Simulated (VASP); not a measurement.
Set up this calculation in VASP 6.6.1, as the native input.

- Task: single point
- Functional: PBE
- Potentials or basis: VASP PAW PBE potentials, release 64 (In_d, As)
- Cutoff: 500 eV
- k mesh: 6 × 6 × 6
- Occupations: fermi-dirac, width 0.02 eV
- Spin: collinear spin, zero start
- Starting moments: [0.0, 0.0] μB
- Dipole correction: no
- Further INCAR settings: ALGO = Normal; EDIFF = 1e-06; NBANDS = 20

The structure of InAs lies in POSCAR:

```
InAs
1.0
    0.0000000000      3.0545915928      3.0545915928
    3.0545915928      0.0000000000      3.0545915928
    3.0545915928      3.0545915928      0.0000000000
In As
1 1
Direct
    0.0000000000      0.0000000000      0.0000000000
    0.2500000000      0.2500000000      0.2500000000
```

The input as run:

INCAR

```
SYSTEM = InAs
PREC = Accurate
ENCUT = 500
EDIFF = 1E-6
ISMEAR = -1
SIGMA = 0.02
LREAL = .FALSE.
LASPH = .TRUE.
NELM = 200
ALGO = Normal
ISIF = 2
LWAVE = .FALSE.
LCHARG = .FALSE.
ISPIN = 2
MAGMOM = 0 0
LORBIT = 11
GGA = PE
NBANDS = 20
GGA_COMPAT = .FALSE.
```

KPOINTS

```
Automatic mesh
0
G
  6 6 6
  0 0 0
```

Potentials or basis: VASP PAW PBE potentials, release 64 (In_d, As).

Command:

```sh
$ cat potpaw_PBE.64/In_d/POTCAR potpaw_PBE.64/As/POTCAR > POTCAR
$ mpirun -np 1 vasp_std > vasp.out
```

Results of the run:

```
Pressure                                              : 2.1 GPa
Band gap on the k mesh                                : zero (filled and empty bands touch)
Net moment                                            : 0.00 μB per cell
Valence electrons inside the program's atomic spheres : In 11.44; As 2.80
```

Caveat: semilocal functionals underestimate gaps, and a narrow one can read as zero; spin-orbit coupling is left out, which moves the levels of the heavy elements.

It used 31 s of CPU time on 1 thread of Intel Xeon 8481C, with other jobs on the host.
